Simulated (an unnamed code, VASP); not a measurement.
## Na2H2Pd in VASP and in the unnamed code

```
Na H Pd
1.0
    -1.76289    1.76289    5.62685
     1.76289   -1.76289    5.62685
     1.76289    1.76289   -5.62685
Na H Pd
2 2 1
Direct
  0.64035 0.64035 0.00000
  0.35965 0.35965 0.00000
  0.85014 0.85014 0.00000
  0.14986 0.14986 0.00000
  0.00000 0.00000 0.00000
```

Alike in both runs: task relaxation of cell and atoms; functional r2SCAN; k mesh 16 × 16 × 16; occupations gaussian, width 0.1 eV; no spin polarisation.

|  | VASP | unnamed code |
| --- | --- | --- |
| version | VASP 6.6.1 | unnamed code |
| potentials or method | VASP PAW PBE potentials, release 64 (Na_pv, H, Pd) | scalar-relativistic, plane waves, PAW |
| plane-wave cutoff (eV) | 600 | 500 |
| valence electrons in the cell | 26 | 38 |

VASP gave:

```
gap on the k mesh at the Fermi level, each at its own relaxed structure (eV)  : none
relaxed volume (Å³/atom)                                                      : 14.01
relaxed length of the cell vector where the two differ most in proportion (Å) : 6.152
```

Question: Estimate the unnamed code's values.

Answer: gap on the k mesh at the Fermi level, each at its own relaxed structure (eV): none; relaxed volume (Å³/atom): 14.10; relaxed length of the cell vector where the two differ most in proportion (Å): 6.160.

VASP's potentials were made for PBE, not for r2SCAN. A gap of «none» marks a metal or a gap that the smearing closes. VASP's potentials hold 26 valence electrons a cell and the unnamed code's 38, so a difference there can come from the potentials and not from the codes.

How long it took:

- unnamed code: 6.1 min of wall time on 1 thread of an Arm Neoverse V1, started by `dft run input.yaml --threads 1 --pin off --max-ram 2560MiB --backend cpu --events-out ev --progress --plain --runs-dir out`.

Each time is that of a single run on a host shared with other jobs, which can slow it. The unnamed code's time covers its whole relaxation, of 5 steps. The unnamed code was a development build. These times show the scale of the cost.
